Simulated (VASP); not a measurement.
Wanted: the native input for a VASP 6.6.1 run.

```yaml
Task: single point
Functional: PBE
Potentials_or_basis: VASP PAW PBE potentials, release 64 (Cd, Te, Se)
Cutoff: 500 eV
k_mesh: 2 × 2 × 2
Occupations: gaussian, width 0.15 eV
Spin: no spin polarisation
Dipole_correction: no
Further_INCAR_settings: ALGO = Normal; EDIFF = 1e-06; NBANDS = 40
```

The structure of Cd2TeSe5 lies in POSCAR:

```
Cd2TeSe5
1.0
    3.9867494003     -3.0066771844      0.0200658951
    3.9867494003      3.0066771844      0.0200658951
   -0.1176634238      0.0000000000      8.1408749202
Cd Te Se
2 1 5
Direct
    0.4864215170      1.0264546741      0.2578271531
   -0.0264546741      0.5135784830      0.7421728469
    0.2276827723      0.7723172277      0.0000000000
    0.2254838752      0.7745161248      0.5000000000
    0.7276537714      0.2723462286      0.0000000000
    0.7250819141      0.2749180859      0.5000000000
    0.4804215729      1.0252907687      0.7454617732
   -0.0252907687      0.5195784271      0.2545382268
```

The cell was built from a structure type or drawn by symmetry, and may not be a known phase.

These files were run (other wordings do the same):

INCAR

```
PREC = Accurate
ENCUT = 500
EDIFF = 1E-6
ISMEAR = 0
SIGMA = 0.15
LREAL = False
LASPH = True
NELM = 120
ALGO = Normal
ISIF = 2
LWAVE = False
LCHARG = True
GGA = PE
LELF = True
LVHAR = True
NBANDS = 40
GGA_COMPAT = False
```

KPOINTS

```
regular mesh
0
Gamma
  2 2 2
```

Potentials or basis: VASP PAW PBE potentials, release 64 (Cd, Te, Se).

Run with:

```console
$ cat potpaw_PBE.64/Cd/POTCAR potpaw_PBE.64/Te/POTCAR potpaw_PBE.64/Se/POTCAR > POTCAR
$ mpirun -np 1 vasp_std > vasp.out
```

It gave:

* Pressure: -0.3 GPa
* Largest force: 0.031 eV/Å
* Band gap on the k mesh: zero (bands 30 and 31 overlap by 1.65 eV)

Caveat: the k points lie up to 0.65 Å⁻¹ apart, too coarse for converged energies and pressures of a metal; spin-orbit coupling is left out, which moves the levels of the heavy elements.

Wall time 29 s on 1 thread of Intel(R) Xeon(R) Platinum 8488C (Sapphire Rapids) (shared host), peak memory 0.27 GiB.
